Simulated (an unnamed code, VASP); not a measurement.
**ZnSe2 in VASP and in the unnamed code**

File INCAR:

```
SYSTEM = ZnSe2
PREC     = Accurate       ! precision mode
ENCUT    = 520            ! plane-wave cutoff, eV
EDIFF    = 1E-6           ! SCF threshold, eV
ISMEAR   = 0              ! smearing method
SIGMA    = 0.05           ! smearing width, eV
LREAL    = .False.        ! projectors in reciprocal space
LASPH    = .True.         ! aspherical terms in the spheres
NELM     = 60             ! most SCF steps
ALGO     = Normal         ! electronic algorithm
ISIF     = 2              ! what is computed and relaxed
LWAVE    = .False.        ! write WAVECAR
LCHARG   = .False.        ! write CHGCAR
GGA      = PS             ! functional
NBANDS   = 60             ! bands
KPAR     = 4
```

The input KPOINTS:

```
regular mesh
0
Gamma
  6 6 6
  0 0 0
```

The input POSCAR:

```
ZnSe2
1.0
    6.8242097441      0.0000000000      0.0000000000
    0.0000000000      6.8242097441      0.0000000000
    0.0000000000      0.0000000000      6.0489795172
Zn Se
4 8
Direct
    0.5000000000      0.5000000000      0.0000000000
    0.5000000000      0.0000000000      0.5000000000
    0.0000000000      0.5000000000      0.5000000000
    0.0000000000      0.0000000000      0.0000000000
    0.1099579274      0.8900420726      0.3900420726
    0.8900420726      0.3900420726      0.1099579274
    0.3900420726      0.1099579274      0.8900420726
    0.6099579274      0.6099579274      0.6099579274
    0.8900420726      0.1099579274      0.6099579274
    0.1099579274      0.6099579274      0.8900420726
    0.6099579274      0.8900420726      0.1099579274
    0.3900420726      0.3900420726      0.3900420726
```

Input for the unnamed code:

```yaml
crystal:
  lattice:
    - [6.8242097441, 0.0, 0.0]
    - [0.0, 6.8242097441, 0.0]
    - [0.0, 0.0, 6.0489795172]
  atoms:
    - { symbol: Zn, position: [0.5, 0.5, 0.0] }
    - { symbol: Zn, position: [0.5, 0.0, 0.5] }
    - { symbol: Zn, position: [0.0, 0.5, 0.5] }
    - { symbol: Zn, position: [0.0, 0.0, 0.0] }
    - { symbol: Se, position: [0.1099579274, 0.8900420726, 0.3900420726] }
    - { symbol: Se, position: [0.8900420726, 0.3900420726, 0.1099579274] }
    - { symbol: Se, position: [0.3900420726, 0.1099579274, 0.8900420726] }
    - { symbol: Se, position: [0.6099579274, 0.6099579274, 0.6099579274] }
    - { symbol: Se, position: [0.8900420726, 0.1099579274, 0.6099579274] }
    - { symbol: Se, position: [0.1099579274, 0.6099579274, 0.8900420726] }
    - { symbol: Se, position: [0.6099579274, 0.8900420726, 0.1099579274] }
    - { symbol: Se, position: [0.3900420726, 0.3900420726, 0.3900420726] }
basis:
  ecutwfc: 520.0
kpoints:
  mp_grid: { grid: [6, 6, 6] }
hamiltonian:
  xc: pbesol
  pseudopotentials: { kind: paw, paw: { folder: soft_1 } }
scf:
  occupations: { method: gaussian, width: 0.05 }
output:
  forces: true
  stress: true
  eigenvalues: true
```

Alike in both runs: task single point; functional PBEsol; k mesh 6 × 6 × 6; occupations gaussian, width 0.05 eV; no spin polarisation.

|  | VASP | unnamed code |
| --- | --- | --- |
| version | VASP 6.6.1 | unnamed code |
| potentials or method | VASP PAW PBE potentials, release 64 (Zn, Se) | scalar-relativistic, plane waves, PAW |
| plane-wave cutoff (eV) | 520 | 520 |
| valence electrons in the cell | 96 | 176 |

|  | VASP | unnamed code | unnamed code less VASP |
| --- | --- | --- | --- |
| gap on the k mesh at the Fermi level (eV) | 0.70 | 0.70 | 0.000 |
| least direct gap on the mesh (eV) | 0.81 | 0.81 | -0.001 |
| pressure (GPa) | -7.1 | -7.2 | -0.15 |
| traceless stress, the component that is largest in VASP (GPa) | 1.23 | 1.19 | -0.047 |
| rms of the force components (eV/Å) | 0.383 | 0.391 | +0.0074 |

VASP's potentials were made for PBE, not for PBEsol, and the unnamed code warns of the same on its side. Atom by atom the forces differ by 0.007 eV/Å (rms over components). The functional is the same, so the differences come from potentials, cutoffs and numerics. VASP's potentials hold 96 valence electrons a cell and the unnamed code's 176, so a difference there can come from the potentials and not from the codes.

Time and hardware:

|  | VASP | unnamed code |
| --- | --- | --- |
| wall time | not given | 53 s |
| run on | 4 cores (one MPI rank each) | 4 threads |
| processor | virtual AMD Turin | Arm Neoverse V1 |
| launch command | `mpirun -np 4 vasp_std > vasp.out` | `dft run input.yaml --threads 4 --pin off --max-ram 8192MiB --backend cpu --events-out ev --progress --plain --runs-dir out` |

Each run was timed once on a host shared with other jobs, which can slow it. A time includes anything else that the run computed. The unnamed code was a development build. These times show the scale of the cost.
